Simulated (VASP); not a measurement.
A run of VASP 6.6.1 is set up as follows.

The input INCAR:

```
PREC     = Accurate       # precision mode
ENCUT    = 1340           # plane-wave cutoff, eV
EDIFF    = 1E-6           # SCF threshold, eV
ISMEAR   = -1             # smearing method
SIGMA    = 0.05           # smearing width, eV
LREAL    = False          # projectors in reciprocal space
LASPH    = True           # aspherical terms in the spheres
NELM     = 120            # most SCF steps
ALGO     = Normal         # electronic algorithm
ISIF     = 2              # what is computed and relaxed
LWAVE    = False          # write WAVECAR
LCHARG   = False          # write CHGCAR
GGA      = PE             # functional
NBANDS   = 28             # bands
GGA_COMPAT= False
```

File KPOINTS:

```
regular mesh
0
Gamma
  7 7 7
```

The input POSCAR:

```
BaTiO3
1.0
    3.9869499129      0.0000000000      0.0000000000
    0.0000000000      3.9869499129      0.0000000000
    0.0000000000      0.0000000000      4.1808137757
Ba Ti O
1 1 3
Direct
    0.0000000000      0.0000000000     -0.0092871523
    0.5000000000      0.5000000000      0.4736850558
    0.0000000000      0.5000000000      0.5198000772
    0.5000000000      0.0000000000      0.5198000772
    0.5000000000      0.5000000000      0.0390019421
```

Potentials or basis: VASP PAW PBE potentials, release 64 (Ba_sv, Ti_sv, O_h).

The run is started by

```console
$ cat potpaw_PBE.64/Ba_sv/POTCAR potpaw_PBE.64/Ti_sv/POTCAR potpaw_PBE.64/O_h/POTCAR > POTCAR
$ mpirun -np 1 vasp_std > vasp.out
```

(1) What does it give for the largest force?

(2) Predict the pressure.

(3) What does it give for the band gap on the k mesh?

Results:

(1) 0.052 eV/Å.

(2) 1.6 GPa.

(3) 1.90 eV (least direct gap 2.34 eV).

Caveat: spin-orbit coupling is left out, which moves the levels of the heavy elements.

The PBE single point behind this (5 atoms in its input) took 2.7 min of wall time on one MPI rank of Intel Xeon 6975P-C (Granite Rapids). The host was shared, so the time is rough.
